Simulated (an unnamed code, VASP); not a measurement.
## Two plane-wave programs on GaAs

```
Ga As
1.0
     0.00000    3.17319    2.24345
     3.17319    0.00000    2.24345
     3.17319    3.17319    0.00000
Ga As
1 1
Cartesian
  0.0000 0.0000 0.0000
  4.7598 4.7598 3.3652
```

Alike in both runs: task single point; functional r2SCAN; k mesh 10 × 10 × 10; occupations gaussian, width 0.05 eV; no spin polarisation.

|  | VASP | unnamed code |
| --- | --- | --- |
| version | VASP 6.6.1 | unnamed code |
| potentials or method | VASP PAW PBE potentials, release 64 (Ga_d, As) | scalar-relativistic, plane waves, PAW |
| plane-wave cutoff (eV) | 520 | 500 |
| valence electrons in the cell | 18 | 28 |

VASP gave:

| Item | Value |
| --- | --- |
| gap on the k mesh at the Fermi level (eV) | none |
| pressure (GPa) | -1.9 |
| traceless stress, the component that is largest in VASP (GPa) | 7.08 |

**Question.** What did the unnamed code give for the same quantities?

**Answer.** gap on the k mesh at the Fermi level (eV): none; pressure (GPa): -1.9; traceless stress, the component that is largest in VASP (GPa): 7.13.

VASP's potentials were made for PBE, not for r2SCAN. A gap of «none» marks a metal or a gap that the smearing closes. VASP's potentials hold 18 valence electrons a cell and the unnamed code's 28, so a difference there can come from the potentials and not from the codes.

Cost of the runs:

|  | VASP | unnamed code |
| --- | --- | --- |
| wall time | not given | 16 s |
| run on | 1 core | 1 thread |
| processor | AMD EPYC 7R13 | Intel Xeon at 2.7 GHz |
| launch command | `mpirun -np 1 vasp_std > vasp.out` | `dft run input.yaml --threads 1 --pin off --max-ram 2560MiB --backend cpu --events-out ev --progress --plain --runs-dir out` |

Each run was timed once on a shared host, so it is rough. A time includes anything else that the run computed. The unnamed code was a development build.
